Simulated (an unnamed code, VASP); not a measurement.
## One calculation of SiC, two programs

```
CELL_PARAMETERS angstrom
0.00000 2.18388 2.15665
2.18388 0.00000 2.15665
2.18388 2.18388 0.00000
ATOMIC_POSITIONS crystal
Si 0.00000 0.00000 0.00000
C 0.25000 0.25000 0.25000
```

Change from the starting cell: strained cell.

Alike in both runs: functional PBEsol; k mesh 10 × 10 × 10; occupations gaussian, width 0.02 eV; no spin polarisation.

The unnamed code relaxed the structure, and its values are those at the end. VASP's run is a single point on that final structure, the one shown.

|  | VASP | unnamed code |
| --- | --- | --- |
| version | VASP 6.6.1 | unnamed code |
| potentials or method | VASP PAW PBE potentials, release 64 (Si, C) | scalar-relativistic, plane waves, PAW |
| plane-wave cutoff (eV) | 600 | 420 |
| valence electrons in the cell | 8 | 8 |

The unnamed code gave:

* gap on the k mesh at the Fermi level (eV): 1.11
* least direct gap on the mesh (eV): 4.44
* pressure (GPa): 1.1

Q: What did VASP give for the same quantities?

A: gap on the k mesh at the Fermi level (eV): 1.10; least direct gap on the mesh (eV): 4.43; pressure (GPa): 1.3.

VASP's potentials were made for PBE, not for PBEsol. The functional is the same, so the differences come from potentials, cutoffs and numerics. The unnamed code's warnings: stress scf threshold loose.

Run times:

|  | unnamed code | VASP |
| --- | --- | --- |
| wall time | 0.88 s | not given |
| run on | 4 threads | 1 core |
| processor | Intel Xeon 6975P-C (Granite Rapids) | Intel Xeon 8259CL |
| launch command | `dft run input.yaml --threads 4 --pin off --max-ram 8192MiB --backend cpu --events-out ev --progress --plain --runs-dir out` | `mpirun -np 1 vasp_std > vasp.out` |

Each run was timed once on a shared host, so it is rough. The unnamed code's time covers its whole relaxation. The unnamed code was a development build. These times show the scale of the cost.
